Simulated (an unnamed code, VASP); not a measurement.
**One calculation of GeCl2, two programs**

The input INCAR:

```
PREC = Accurate
ENCUT = 520
EDIFF = 1E-6
ISMEAR = 0
SIGMA = 0.1
LREAL = F
LASPH = T
NELM = 80
ALGO = Normal
ISIF = 2
LWAVE = F
LCHARG = T
GGA = PE
LELF = T
LVHAR = T
NBANDS = 37
```

The input KPOINTS:

```
Automatic mesh
0
Gamma
  4 4 4
```

Contents of POSCAR:

```
GeCl2
1.0
    5.6849400036      0.0000000000      0.0000000000
    2.6137093531      5.4910692946      0.0000000000
    2.6766214896      0.4533659691      6.5967347384
Ge Cl
2 4
Direct
    0.8562442565      0.6669361442      0.5532724290
    0.0926350481      0.8332098836      0.9531982594
    0.6844855953      0.8654527582      0.8871479056
    0.7723939685      0.0397593473      0.3712355980
    0.4150247961      0.6377144005      0.6093772961
    0.1792163355      0.4569274662      0.1257685119
```

Input for the unnamed code:

```yaml
crystal:
  lattice:
    - [5.6849400036, 0.0, 0.0]
    - [2.6137093531, 5.4910692946, 0.0]
    - [2.6766214896, 0.4533659691, 6.5967347384]
  atoms:
    - { symbol: Ge, position: [0.8562442565, 0.6669361442, 0.553272429] }
    - { symbol: Ge, position: [0.0926350481, 0.8332098836, 0.9531982594] }
    - { symbol: Cl, position: [0.6844855953, 0.8654527582, 0.8871479056] }
    - { symbol: Cl, position: [0.7723939685, 0.0397593473, 0.371235598] }
    - { symbol: Cl, position: [0.4150247961, 0.6377144005, 0.6093772961] }
    - { symbol: Cl, position: [0.1792163355, 0.4569274662, 0.1257685119] }
basis:
  ecutwfc: 420
kpoints:
  mp_grid: { grid: [4, 4, 4] }
hamiltonian:
  xc: pbe
scf:
  occupations: { method: gaussian, width: 0.1 }
  lower_state_search: "off"
output:
  forces: true
  stress: true
  eigenvalues: true
```

Change from the starting cell: the structure that the rattled cell fell into.

Alike in both runs: task single point; functional PBE; k mesh 4 × 4 × 4; occupations gaussian, width 0.1 eV; no spin polarisation.

```csv
,VASP,unnamed code
version,VASP 6.6.1,unnamed code
potentials or method,"VASP PAW PBE potentials, release 64 (Ge_d, Cl), cutoff 520 eV","scalar-relativistic, plane waves, PAW"
valence electrons in the cell,56,56
```

|  | VASP | unnamed code | unnamed code less VASP |
| --- | --- | --- | --- |
| gap on the k mesh at the Fermi level (eV) | 3.30 | 3.30 | +0.004 |
| least direct gap on the mesh (eV) | 3.30 | 3.30 | +0.004 |
| pressure (GPa) | -0.2 | -0.2 | +0.05 |
| traceless stress, the component that is largest in VASP (GPa) | 0.36 | 0.35 | -0.010 |
| rms of the force components (eV/Å) | 0.133 | 0.132 | -0.0015 |

Atom by atom the forces differ by 0.003 eV/Å (rms over components).

Cost of the runs:

- unnamed code: 6.6 s of wall time on 1 thread of an AMD EPYC 9R45 (Zen 5), started by `dft run input.yaml --threads 1 --pin off --max-ram 2048MiB --backend cpu --events-out ev --progress --plain --runs-dir out`.

Each time is that of a single run on a shared host, so it is rough. A run may also have computed things that aren't shown. The unnamed code was a development build. These times show the scale of the cost.
